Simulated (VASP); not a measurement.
A run of VASP 6.6.1 is set up as follows.

Contents of INCAR:

```
PREC     = Accurate       # precision mode
ENCUT    = 520            # plane-wave cutoff, eV
EDIFF    = 1E-7           # SCF threshold, eV
ISMEAR   = 0              # smearing method
SIGMA    = 0.1            # smearing width, eV
LREAL    = False          # projectors in reciprocal space
LASPH    = True           # aspherical terms in the spheres
NELM     = 100            # most SCF steps
ALGO     = Normal         # electronic algorithm
ISIF     = 2              # what is computed and relaxed
LWAVE    = False          # write WAVECAR
LCHARG   = False          # write CHGCAR
GGA      = PE             # functional
NBANDS   = 24             # bands
```

KPOINTS

```
Automatic mesh
0
Gamma
  12 12 12
```

File POSCAR:

```
TlB
1.0
    0.0000000000      3.4106502453      3.4106502453
    3.4106502453      0.0000000000      3.4106502453
    3.4106502453      3.4106502453      0.0000000000
Tl B
2 2
Direct
    0.5000000000      0.5000000000      0.5000000000
    0.7500000000      0.7500000000      0.7500000000
    0.0000000000      0.0000000000      0.0000000000
    0.2500000000      0.2500000000      0.2500000000
```

Potentials or basis: VASP PAW PBE potentials, release 64 (Tl_d, B).

Run with:

```console
$ cat potpaw_PBE.64/Tl_d/POTCAR potpaw_PBE.64/B/POTCAR > POTCAR
$ mpirun -np 1 vasp_std > vasp.out
```

Problem. What does it give for the band gap on the k mesh?

Solution. Zero (bands 16 and 17 overlap by 1.34 eV).

Problem. What does it give for the pressure?

Solution. 0.0 GPa.

Caveat: spin-orbit coupling is left out, which moves the levels of the heavy elements.

Timing: the PBE single point behind this (4 atoms in its input) took 91 s of wall time on one MPI rank of Intel Xeon Platinum 8488C (Sapphire Rapids). The host was shared with other jobs, which can slow a run.
